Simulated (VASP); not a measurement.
A run of VASP 6.6.1 is set up as follows.

File INCAR:

```
SYSTEM = Zn2CdN2
PREC     = Accurate       ! precision mode
ENCUT    = 600            ! plane-wave cutoff, eV
EDIFF    = 1E-7           ! SCF threshold, eV
ISMEAR   = 0              ! smearing method
SIGMA    = 0.1            ! smearing width, eV
LREAL    = .FALSE.        ! projectors in reciprocal space
LASPH    = .TRUE.         ! aspherical terms in the spheres
NELM     = 100            ! most SCF steps
ALGO     = Normal         ! electronic algorithm
ISIF     = 3              ! what is computed and relaxed
LWAVE    = .FALSE.        ! write WAVECAR
LCHARG   = .FALSE.        ! write CHGCAR
GGA      = PS             ! functional
IBRION   = 2              ! ionic algorithm
NSW      = 100            ! ionic steps
EDIFFG   = -0.005         ! ionic threshold
```

Contents of KPOINTS:

```
Automatic mesh
0
G
  12 12 6
  0 0 0
```

File POSCAR:

```
Zn2CdN2
1.0
    3.4684690724      0.0000000000      0.0000000000
   -1.7342345362      3.0037823289      0.0000000000
    0.0000000000      0.0000000000      6.1113010189
Zn Cd N
2 1 2
Direct
    0.6666666700      0.3333333300      0.1481300000
    0.3333333300      0.6666666700      0.8518700000
    0.0000000000      0.0000000000      0.5000000000
    0.6666666700      0.3333333300      0.7660630000
    0.3333333300      0.6666666700      0.2339370000
```

Potentials or basis: VASP PAW PBE potentials, release 64 (Zn, Cd, N).

Command:

```bash
$ cat potpaw_PBE.64/Zn/POTCAR potpaw_PBE.64/Cd/POTCAR potpaw_PBE.64/N/POTCAR > POTCAR
$ mpirun -np 1 vasp_std > vasp.out
```

**Question.** Predict the space group after relaxing (to 0.1 Å).

**Answer.** P-3m1 (No. 164).

**Question.** What does it give for the relaxed volume?

**Answer.** 12.09 Å³/atom.

Step by step:
| step | energy change (eV) | largest force (eV/Å) | pressure (GPa) | volume (Å³) |
| --- | --- | --- | --- | --- |
| 1 | 0.0000 | 0.0793 | -6.56 | 63.67 |
| 2 | -0.0445 | 0.1419 | 4.30 | 58.99 |
| 3 | -0.0661 | 0.0578 | -0.04 | 60.61 |
| 4 | -0.0673 | 0.0370 | -0.02 | 60.56 |
| 5 | -0.0683 | 0.0074 | 0.04 | 60.45 |
| 6 | -0.0683 | 0.0069 | 0.03 | 60.45 |
| 7 | -0.0683 | 0.0031 | -0.03 | 60.47 |

Caveat: the PAW data sets were made with another functional, which shifts forces and pressure a little.

The PBEsol cell relaxation behind this (5 atoms in its input) took 9.4 min of wall time on one MPI rank of AMD EPYC 9R45 (Zen 5). The host was shared, so the time is rough.
